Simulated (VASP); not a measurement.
Wanted: the native input for a VASP 6.6.1 run.

* Task: single point
* Functional: LDA
* Potentials or basis: VASP PAW LDA potentials, release 64 (Al, Zn)
* Cutoff: 520 eV
* k mesh: 18 × 18 × 8
* Occupations: gaussian, width 0.15 eV
* Spin: no spin polarisation
* Dipole correction: no
* Further INCAR settings: ALGO = Fast; EDIFF = 1e-06; NBANDS = 16

The structure of Al2Zn lies in POSCAR:

```
Al2Zn
1.0
    2.6135553552      0.0000000000      0.0000000000
   -1.3067776776      2.2634053318      0.0000000000
    0.0000000000      0.0000000000      6.4406683737
Al Zn
2 1
Direct
    0.3333333333      0.6666666667      0.3282219152
    0.6666666667      0.3333333333      0.6717780848
    0.0000000000      0.0000000000      0.0000000000
```

The input as run:

INCAR

```
ALGO = Fast
EDIFF = 1E-6
ENCUT = 520
GGA = CA
ISIF = 2
ISMEAR = 0
LASPH = True
LCHARG = True
LELF = True
LREAL = False
LVHAR = True
LWAVE = False
NBANDS = 16
NELM = 60
PREC = Accurate
SIGMA = 0.15
```

KPOINTS

```
k-points
0
Gamma
  18 18 8
```

Potentials or basis: VASP PAW LDA potentials, release 64 (Al, Zn).

Run with:

```sh
$ cat potpaw_LDA.64/Al/POTCAR potpaw_LDA.64/Zn/POTCAR > POTCAR
$ mpirun -np 1 vasp_std > vasp.out
```

It gave:

```json
{"Pressure": "23.5 GPa", "Largest force": "0.111 eV/Å", "Band gap on the k mesh": "zero (bands 9 and 10 overlap by 3.85 eV)"}
```

Caveat: the cell stands under pressure.

Wall time 63 s on 1 thread of AMD EPYC 9R45 96-Core Processor (Zen 5), on a shared host, peak memory 0.23 GiB.
